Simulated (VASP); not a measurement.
C, 4 atoms in the cell. It takes space group I4/mcm (No. 140, tetragonal). Conventional cell: a = 2.892 Å, b = 2.892 Å, c = 5.907 Å, α = 90.00°, β = 90.00°, γ = 90.00°. C (site symmetry m2m) has 5 C at 1.49 to 1.54 Å within 2.0 Å. The cell was generated, and may not be a known phase.

- Program: VASP 6.6.1
- Task: relaxation of cell and atoms
- Functional: PBE
- Potentials or basis: VASP PAW PBE potentials, release 64 (C_h)
- Cutoff: 1300 eV
- k mesh: 8 × 8 × 8
- Occupations: gaussian, width 0.1 eV
- Spin: no spin polarisation
- Dipole correction: no
- Further INCAR settings: ALGO = Normal; EDIFF = 1e-07; IBRION = 2; EDIFFG = -0.04; NSW = 90; ISIF = 3

Potentials or basis: VASP PAW PBE potentials, release 64 (C_h).

The run is started by

```console
$ cat potpaw_PBE.64/C_h/POTCAR > POTCAR
$ mpirun -np 1 vasp_std > vasp.out
```

Hardware: 1 thread of Intel(R) Xeon(R) Platinum 8259CL CPU @ 2.50GHz (Skylake/Cascade Lake) (shared host).

Task: Estimate the wall time of this run.

Result: Wall time 15 min on 1 thread of Intel(R) Xeon(R) Platinum 8259CL CPU @ 2.50GHz (Skylake/Cascade Lake), on a shared host, peak memory 0.28 GiB. Counts: scf iterations 178, k points 59, ion steps 21.
